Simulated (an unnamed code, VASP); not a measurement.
## Ca4Si3N: VASP beside the unnamed code

The input INCAR:

```
PREC     = Accurate       # precision mode
ENCUT    = 600            # plane-wave cutoff, eV
EDIFF    = 1E-6           # SCF threshold, eV
ISMEAR   = 0              # smearing method
SIGMA    = 0.2            # smearing width, eV
LREAL    = F              # projectors in reciprocal space
LASPH    = T              # aspherical terms in the spheres
NELM     = 100            # most SCF steps
ALGO     = Normal         # electronic algorithm
ISIF     = 3              # what is computed and relaxed
LWAVE    = F              # write WAVECAR
LCHARG   = F              # write CHGCAR
GGA      = PE             # functional
IBRION   = 2              # ionic algorithm
NSW      = 80             # ionic steps
EDIFFG   = -0.025         # ionic threshold
```

Contents of KPOINTS:

```
Automatic mesh
0
Gamma
  4 4 4
```

File POSCAR:

```
Ca4Si3N
1.0
    4.9539588815     -0.0317284323      0.0112029269
   -0.0317284323      4.9393768998      0.0186199014
    0.0166782494      0.0277201987      7.3808492899
Ca Si N
4 3 1
Direct
    0.4976163843      0.0039753048      0.9664109925
    0.4976770177      0.0079778458      0.4611837183
    0.0099291999      0.5140217199      0.9850232708
    0.0138648654      0.4773022172      0.4411799051
    0.5132153399      0.4997120356      0.7173972007
   -0.0234010003      0.0116027345      0.1998803343
   -0.0026715252      0.9895068927      0.7363176342
    0.4937697183      0.4959012495      0.4926069942
```

Input for the unnamed code:

```yaml
crystal:
  lattice:
    - [4.9539588815, -0.0317284323, 0.0112029269]
    - [-0.0317284323, 4.9393768998, 0.0186199014]
    - [0.0166782494, 0.0277201987, 7.3808492899]
  atoms:
    - { symbol: Ca, position: [0.4976163843, 0.0039753048, 0.9664109925] }
    - { symbol: Ca, position: [0.4976770177, 0.0079778458, 0.4611837183] }
    - { symbol: Ca, position: [0.0099291999, 0.5140217199, 0.9850232708] }
    - { symbol: Ca, position: [0.0138648654, 0.4773022172, 0.4411799051] }
    - { symbol: Si, position: [0.5132153399, 0.4997120356, 0.7173972007] }
    - { symbol: Si, position: [-0.0234010003, 0.0116027345, 0.1998803343] }
    - { symbol: Si, position: [-0.0026715252, 0.9895068927, 0.7363176342] }
    - { symbol: "N", position: [0.4937697183, 0.4959012495, 0.4926069942] }
basis:
  ecutwfc: 420
kpoints:
  mp_grid: { grid: [4, 4, 4] }
hamiltonian:
  xc: pbe
scf:
  occupations: { method: gaussian, width: 0.2 }
  lower_state_search: "off"
output:
  forces: true
  stress: true
  eigenvalues: true
relax:
  adjacent_minimum: "off"
  f_tol: 0.025
  max_steps: 60
  cell: { stress_tol: 0.25 }
```

Change from the starting cell: cell x1, atoms moved at random (sigma 0.05 Å) and cell strained at random (1.5 %), then relaxed without symmetry.

Alike in both runs: task relaxation of cell and atoms; functional PBE; k mesh 4 × 4 × 4; occupations gaussian, width 0.2 eV; no spin polarisation.

|  | VASP | unnamed code |
| --- | --- | --- |
| version | VASP 6.6.1 | unnamed code |
| potentials or method | VASP PAW PBE potentials, release 64 (Ca_sv, Si, N) | scalar-relativistic, plane waves, PAW |
| plane-wave cutoff (eV) | 600 | 420 |
| valence electrons in the cell | 57 | 57 |

|  | VASP | unnamed code | unnamed code less VASP |
| --- | --- | --- | --- |
| gap on the k mesh at the Fermi level, each at its own relaxed structure (eV) | none | none | - |
| relaxed volume (Å³/atom) | 23.12 | 23.06 | -0.055 |
| relaxed length of the cell vector where the two differ most in proportion (Å) | 4.996 | 4.986 | -0.0096 |

A gap of «none» marks a metal or a gap that the smearing closes.

How long it took:

|  | VASP | unnamed code |
| --- | --- | --- |
| wall time | not given | 111 s |
| run on | 1 core | 1 thread |
| processor | Intel Xeon 8259CL | Intel Xeon Platinum 8259CL (Skylake/Cascade Lake) |
| launch command | `mpirun -np 1 vasp_std > vasp.out` | `dft run input.yaml --threads 1 --pin off --max-ram 2560MiB --backend cpu --events-out ev --progress --plain --runs-dir out` |

Each time is that of a single run on a host shared with other jobs, which can slow it. The unnamed code's time covers its whole relaxation, of 5 steps. The unnamed code was a development build.
